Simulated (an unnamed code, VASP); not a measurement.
One calculation of InSe, two programs

File INCAR:

```
PREC = Accurate ; ENCUT = 400
EDIFF = 1E-8 ; ISMEAR = -1
SIGMA = 0.01 ; LREAL = False
LASPH = True ; NELM = 120
ALGO = Normal ; ISIF = 2
LWAVE = False ; LCHARG = False
GGA = PE ; LEFG = True
NBANDS = 27 ; GGA_COMPAT = False
```

File KPOINTS:

```
regular mesh
0
Gamma
  7 7 7
```

The input POSCAR:

```
InSe
1.0
    1.9999996503      1.1547003365      8.1503366000
   -1.9999996503      1.1547003365      8.1503366000
    0.0000000000     -2.3094006730      8.1503366000
In Se
2 2
Direct
    0.0000000000      0.0000000000      0.0000000000
    0.1122000000      0.1122000000      0.1122000000
    0.6155000000      0.6155000000      0.6155000000
    0.8300000000      0.8300000000      0.8300000000
```

Input for the unnamed code:

```yaml
crystal:
  lattice:
    - [1.9999996503, 1.1547003365, 8.1503366]
    - [-1.9999996503, 1.1547003365, 8.1503366]
    - [0.0, -2.309400673, 8.1503366]
  atoms:
    - { symbol: In, position: [0.0, 0.0, 0.0] }
    - { symbol: In, position: [0.1122, 0.1122, 0.1122] }
    - { symbol: Se, position: [0.6155, 0.6155, 0.6155] }
    - { symbol: Se, position: [0.83, 0.83, 0.83] }
kpoints:
  mp_grid: { grid: [7, 7, 7] }
scf:
  occupations: { method: fermi_dirac, width: 0.01 }
hamiltonian:
  xc: pbe
  pseudopotentials: { kind: all_electron, datasets: crystal }
output:
  forces: true
  stress: true
  eigenvalues: true
  efg: { contact_densities: true }
```

Change from the starting cell: zz strain of -2 %.

Alike in both runs: task electric field gradients; functional PBE; k mesh 7 × 7 × 7; occupations fermi-dirac, width 0.01 eV; no spin polarisation.

|  | VASP | unnamed code |
| --- | --- | --- |
| version | VASP 6.6.1 | unnamed code |
| potentials or method | VASP PAW PBE potentials, release 64 (In_d, Se), cutoff 400 eV | all-electron PAW with datasets made for the crystal, scalar-relativistic |

```csv
,VASP,unnamed code,unnamed code less VASP
gap on the k mesh at the Fermi level (eV),0.71,0.72,+0.009
pressure (GPa),4.1,4.1,-0.01
"traceless stress, the component that is largest in VASP (GPa)",0.43,0.44,+0.005
rms of the force components (eV/Å),0.141,0.133,-0.0081
size of Vzz on the site where it differs most (V/Å²),74.0,77.5,+3.46
```

Atom by atom the forces differ by 0.009 eV/Å (rms over components). The unnamed code ran all-electron here, and VASP with PAW potentials.

Run times:

|  | unnamed code | VASP |
| --- | --- | --- |
| wall time | 33 s | not given |
| run on | 1 thread | 1 core |
| processor | Arm Neoverse V1 | Intel Xeon Platinum 8259CL (Skylake/Cascade Lake) |
| launch command | `dft run input.yaml --threads 1 --pin off --max-ram 4096MiB --backend cpu --events-out ev --progress --plain --runs-dir out` | `mpirun -np 1 vasp_std > vasp.out` |

Each time is that of a single run on a host shared with other jobs, which can slow it. A run may also have computed things that aren't shown. The unnamed code was a development build.
